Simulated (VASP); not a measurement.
# GaSb in VASP: a series of runs, part 3 of 3

VASP 6.6.1. The steps go on from the part before.

### 6 Single point, PBE+D3(BJ)

File INCAR:

```
SYSTEM = GaSb
PREC = Accurate ; ENCUT = 400
EDIFF = 1E-6 ; ISMEAR = 0
SIGMA = 0.01 ; LREAL = .FALSE.
LASPH = .TRUE. ; NELM = 120
ALGO = Normal ; ISIF = 2
LWAVE = .FALSE. ; LCHARG = .TRUE.
LDIPOL = .TRUE. ; IDIPOL = 3
DIPOL = 0.5 0.5 0.500 ; GGA = PE
IVDW = 12 ; LELF = .TRUE.
LVHAR = .TRUE. ; LVACPOTAV = .TRUE.
NBANDS = 16 ; GGA_COMPAT = .FALSE.
NELMDL = -8
```

File KPOINTS:

```
regular mesh
0
G
  9 9 1
  0 0 0
```

File POSCAR:

```
GaSb
1.0
    4.2740000000      0.0000000000      0.0000000000
   -2.1370000000      3.7013925758      0.0000000000
    0.0000000000      0.0000000000     28.0000000000
Ga Sb
1 1
Direct
    0.3333333333      0.6666666667      0.5080892857
    0.6666666667      0.3333333333      0.4919107143
```

Potentials or basis: VASP PAW PBE potentials, release 64 (Ga_d, Sb).

On the command line:

```bash
$ cat potpaw_PBE.64/Ga_d/POTCAR potpaw_PBE.64/Sb/POTCAR > POTCAR
$ mpirun -np 1 vasp_std > vasp.out
```

OUTCAR:

```text
SYSTEM = GaSb
   PREC = Accurate
   ENCUT = 400
   EDIFF = 1E-6
   ISMEAR = 0
   LREAL = .FALSE.
   LASPH = .TRUE.
   NELM = 120
   ISIF = 2
   GGA = PE
   IVDW = 12
   NELMDL = -8
 IVDW          = 12

 ion  position               nearest neighbor table
   1  0.333  0.667  0.508-   2 2.51   2 2.51   2 2.51
   2  0.667  0.333  0.492-   1 2.51   1 2.51   1 2.51

  LATTYP: Found a hexagonal cell.
 ALAT       =     4.2740000000
 C/A-ratio  =     6.5512400562

  Lattice vectors:

 A1 = (   4.2740000000,   0.0000000000,   0.0000000000)
 A2 = (  -2.1370000000,   3.7013925758,   0.0000000000)
 A3 = (   0.0000000000,   0.0000000000,  28.0000000000)

Analysis of symmetry for initial positions (statically):
=====================================================================
 Subroutine PRICEL returns:
 Original cell was already a primitive cell.

 Routine SETGRP: Setting up the symmetry group for a
 hexagonal supercell.

 Subroutine GETGRP returns: Found  6 space group operations
 (whereof  6 operations were pure point group operations)
 out of a pool of 24 trial point group operations.

The static configuration has the point symmetry C_3v.

Analysis of symmetry for dynamics (positions and initial velocities):
=====================================================================
 Subroutine PRICEL returns:
 Original cell was already a primitive cell.

 Routine SETGRP: Setting up the symmetry group for a
 hexagonal supercell.

 Subroutine GETGRP returns: Found  6 space group operations
 (whereof  6 operations were pure point group operations)
 out of a pool of 24 trial point group operations.

The dynamic configuration has the point symmetry C_3v.

 Subroutine INISYM returns: Found  6 space group operations
 (whereof  6 operations are pure point group operations),
 and found     1 'primitive' translations

----------------------------------------------------------------------------------------

                                     Primitive cell

  volume of cell :     442.9531

  direct lattice vectors                    reciprocal lattice vectors
     4.274000000  0.000000000  0.000000000     0.233972859  0.135084293  0.000000000
    -2.137000000  3.701392576  0.000000000     0.000000000  0.270168586  0.000000000
     0.000000000  0.000000000 28.000000000     0.000000000  0.000000000  0.035714286

  length of vectors
     4.274000000  4.274000000 28.000000000     0.270168586  0.270168586  0.035714286

  position of ions in fractional coordinates (direct lattice)
     0.333333333  0.666666667  0.508089286
     0.666666667  0.333333333  0.491910714

  ion indices of the primitive-cell ions
   primitive index   ion index
                 1           1
                 2           2

----------------------------------------------------------------------------------------

 KPOINTS: regular mesh

Automatic generation of k-mesh.
 Grid dimensions read from file:
 generate k-points for:    9    9    1

 Generating k-lattice:

  Cartesian coordinates                     Fractional coordinates (reciprocal lattice)
     0.025996984  0.015009366  0.000000000     0.111111111  0.000000000  0.000000000
     0.000000000  0.030018732  0.000000000     0.000000000  0.111111111  0.000000000
     0.000000000  0.000000000  0.035714286     0.000000000  0.000000000  1.000000000

  Length of vectors
     0.030018732  0.030018732  0.035714286

  Shift w.r.t. Gamma in fractional coordinates (k-lattice)
     0.000000000  0.000000000  0.000000000

 Subroutine IBZKPT returns following result:
 ===========================================

 Found     12 irreducible k-points:

 Following reciprocal coordinates:
            Coordinates               Weight
  0.000000  0.000000  0.000000      1.000000
  0.111111  0.000000  0.000000      6.000000
  0.222222 -0.000000  0.000000      6.000000
  0.333333 -0.000000  0.000000      6.000000
  0.444444 -0.000000  0.000000      6.000000
  0.111111  0.111111  0.000000      6.000000
  0.222222  0.111111  0.000000     12.000000
  0.333333  0.111111  0.000000     12.000000
  0.444444  0.111111  0.000000      6.000000
  0.222222  0.222222  0.000000      6.000000
  0.333333  0.222222  0.000000     12.000000
  0.333333  0.333333  0.000000      2.000000
   k-points           NKPTS =     12   k-points in BZ     NKDIM =     12   number of bands    NBANDS=     16
   number of dos      NEDOS =    301   number of ions     NIONS =      2
   total plane-waves  NPLWV = 150528
   dimension x,y,z NGX =    28 NGY =   28 NGZ =  192
   dimension x,y,z NGXF=    56 NGYF=   56 NGZF=  384
   ions per type =               1   1
   NGX,Y,Z   is equivalent  to a cutoff of  10.89, 10.89, 11.40 a.u.
   NGXF,Y,Z  is equivalent  to a cutoff of  21.78, 21.78, 22.80 a.u.
 SYSTEM =  GaSb
   PREC   = accura    normal or accurate (medium, high low for compatibility)
   ISTART =      0    job   : 0-new  1-cont  2-samecut
   ICHARG =      2    charge: 1-file 2-atom 10-const
   ISPIN  =      1    spin polarized calculation?
   LNONCOLLINEAR =      F non collinear calculations
   LSORBIT =      F    spin-orbit coupling
   LASPH  =      T    aspherical Exc in radial PAW
   ENCUT  =  400.0 eV  29.40 Ry    5.42 a.u.   6.97  6.97 45.66*2*pi/ulx,y,z
   NELM   =    120;   NELMIN=  2; NELMDL= -8     # of ELM steps
   EDIFF  = 0.1E-05   stopping-criterion for ELM
   LREAL  =      F    real-space projection
   EDIFFG = 0.1E-04   stopping-criterion for IOM
   NSW    =      0    number of steps for IOM
   IBRION =     -1    ionic relax: 0-MD 1-quasi-New 2-CG
   NFREE  =      0    steps in history (QN), initial steepest desc. (CG)
   ISIF   =      2    stress and relaxation
   ISYM   =      2    0-nonsym 1-usesym 2-fastsym
   POTIM  = 0.5000    time-step for ionic-motion
   TEBEG  =    0.0;   TEEND  =   0.0 temperature during run
   PSTRESS=    0.0 pullay stress
   NELECT =      18.0000    total number of electrons
   NUPDOWN=      -1.0000    fix difference up-down
   EMIN   =  10.00;   EMAX   =-10.00  energy-range for DOS
   EFERMI =   0.00;   METHOD = LEGACY
   ISMEAR =     0;   SIGMA  =   0.01  broadening in eV -4-tet -1-fermi 0-gaus
   EFERMI_NEDOS =   21; number of points for ismear=-14 and -15
   IALGO  =     38    algorithm
   IMIX   =      4    mixing-type and parameters
     AMIX     =   0.40;   BMIX     =  1.00
     AMIX_MAG =   1.60;   BMIX_MAG =  1.00
  volume/ion in A,a.u.               =     221.48      1494.60
  Fermi-wavevector in a.u.,A,eV,Ry     =   0.562833  1.063601  4.310071  0.316781
  Thomas-Fermi vector in A             =   1.599719
   LORBIT       =      0    0 simple, 1 ext, 2 COOP (PROOUT), +10 PAW based schemes
   GGA     = PE    functional components
   LHFCALC =     F    Hartree Fock is set to
   AEXX    =    0.0000 exact exchange contribution
   IVDW    =    12    specifies the selected vdW correction
   LEPSILON=     F    determine dielectric tensor
   LRPA    =     F    only Hartree local field effects (RPA)
 non-spin polarized calculation
 Gauss-broadening in eV      SIGMA  =   0.01
  energy-cutoff  :      400.00
  volume of cell :      442.95
 maximum number of plane-waves:      8093
 NGX is ok and might be reduce to    28
   NGX = 13   NGY = 13   NGZ = 91

 dipolmoment           0.000000      0.000000      0.000000 electrons x Angstroem

 number of electron      18.0000012 magnetization

 dipolmoment           0.000000      0.000000     -0.032568 electrons x Angstroem

 Free energy of the ion-electron system (eV)
  ---------------------------------------------------
  ext. energy  EPLUGINS =         0.00000000
  ---------------------------------------------------
  free energy    TOTEN  =        -6.46393665 eV

  energy without entropy =       -6.46393665  energy(sigma->0) =       -6.46393665

 E-fermi :  -3.6251     XC(G=0):  -1.6100

 val. band max:       -3.7122066065   @ k =   0.3333   0.3333   0.0000
 cond. band min:      -3.0487190595   @ k =   0.0000   0.0000   0.0000
 fundamental gap:      0.6634875469
 Fermi energy:        -3.6250637585

 k-point     1 :       0.0000    0.0000    0.0000
  band No.  band energies     occupation
      1     -18.6294      2.00000
      2     -18.5698      2.00000
      3     -18.5698      2.00000
      4     -18.5296      2.00000
      5     -18.5296      2.00000
      6     -14.2093      2.00000
[... 205 lines left out ...]
      3     -18.5565      2.00000
      4     -18.5366      2.00000
      5     -18.5156      2.00000
      6     -12.2449      2.00000
[... 8 lines left out ...]
     15       3.2361      0.00000
     16       3.4600      0.00000

------------------------ aborting loop because EDIFF is reached ----------------------------------------

 Edisp (eV)   -0.29546

 E8    (eV) :    -0.1479

  FORCE on cell =-STRESS in cart. coord.  units (eV):
  Direction    XX          YY          ZZ          XY          YZ          ZX
  --------------------------------------------------------------------------------------
  -------------------------------------------------------------------------------------
  Total       1.97897     1.97897     0.18834    -0.00000    -0.00000    -0.00000
  in kB       7.15800     7.15800     0.68123    -0.00000    -0.00000    -0.00000
  external pressure =        5.00 kB  Pullay stress =        0.00 kB

 VOLUME and BASIS-vectors are now :
 -----------------------------------------------------------------------------
  energy-cutoff  :      400.00
  volume of cell :      442.95
      direct lattice vectors                 reciprocal lattice vectors
     4.274000000  0.000000000  0.000000000     0.233972859  0.135084293  0.000000000
    -2.137000000  3.701392576  0.000000000     0.000000000  0.270168586  0.000000000
     0.000000000  0.000000000 28.000000000     0.000000000  0.000000000  0.035714286

 POSITION                                       TOTAL-FORCE (eV/Angst)
 -----------------------------------------------------------------------------------
     -0.00000      2.46760     14.22650        -0.000000      0.000000      0.543027
      2.13700      1.23380     13.77350         0.000000     -0.000000     -0.543027
 -----------------------------------------------------------------------------------
    total drift:                                0.000006     -0.000003     -0.000456

  FREE ENERGIE OF THE ION-ELECTRON SYSTEM (eV)
  ---------------------------------------------------
  free  energy   TOTEN  =        -6.7593951324 eV

  energy  without entropy=       -6.7593951324  energy(sigma->0) =       -6.75939513

 vacuum level on the upper side and lower side of the slab         1.017         1.390
```

OSZICAR:

```text
N       E                     dE             d eps       ncg     rms          rms(c)
DAV:   1     0.664907761985E+02    0.66491E+02   -0.61528E+03   480   0.638E+02
DAV:   2    -0.169007033683E+01   -0.68181E+02   -0.66369E+02   504   0.148E+02
DAV:   3    -0.644690197416E+01   -0.47568E+01   -0.47387E+01   480   0.434E+01
[... 17 lines left out ...]
DAV:  21    -0.646392437000E+01   -0.15509E-04   -0.67914E-07   352   0.256E-03    0.105E-03
DAV:  22    -0.646393258120E+01   -0.82112E-05   -0.31271E-07   368   0.169E-03    0.428E-04
DAV:  23    -0.646393492284E+01   -0.23416E-05   -0.49229E-08   392   0.873E-04    0.154E-04
DAV:  24    -0.646393636029E+01   -0.14374E-05   -0.21881E-08   400   0.631E-04    0.395E-05
DAV:  25    -0.646393665451E+01   -0.29422E-06   -0.23669E-09   352   0.445E-04
   1 F= -.67593951E+01 E0= -.67593951E+01  d E =-.145944E-36
```

Wall time 3.2 min (1 thread of Intel Xeon 8259CL, shared host); peak memory 0.39 GiB.

Results:

| Quantity | Value |
| --- | --- |
| Free energy | -6.7594 eV |
| Largest force | 0.543 eV/Å |
| Band gap on the k mesh | 0.66 eV (least direct gap 1.04 eV) |
| Dispersion energy per atom | -0.148 eV |

Forces in eV/Å, atoms in the order of the input:
```
Ga   0.000  0.000  0.543
Sb   0.000  0.000 -0.543
```

Levels at points of the mesh, in eV from the valence-band top:
```csv
k point,band 5,band 6,band 7,band 8,band 9,band 10,band 11,band 12,band 13,band 14
"(0.00, 0.00, 0.00)",-14.82,-10.50,-2.33,-0.38,-0.38,0.66,3.32,4.09,4.09,4.66
```

Caveat: spin-orbit coupling is left out, which moves the levels of the heavy elements.

### 7 Summary

| cell | gap on the mesh (eV) | largest force (eV/Å) |
| --- | --- | --- |
| as given, atomic positions A | 0.39 | 0.51 |
| as given, atomic positions B | 1.01 | 0.36 |
| as given, atomic positions C | 0.59 | 0.53 |
| as given, atomic positions D | 0.21 | 0.31 |
| as given, atomic positions E | 0.66 | 0.54 |

Alike in all rows: task single point; level PBE+D3(BJ); potentials or basis VASP PAW PBE potentials, release 64 (Ga_d, Sb); no spin polarisation; k mesh 9 × 9 × 1; cutoff (eV) 400; smearing gaussian 0.01 eV.

Caveats: spin-orbit coupling is left out, which moves the levels of the heavy elements.

Absolute energies hang on the potentials; compare differences alone.
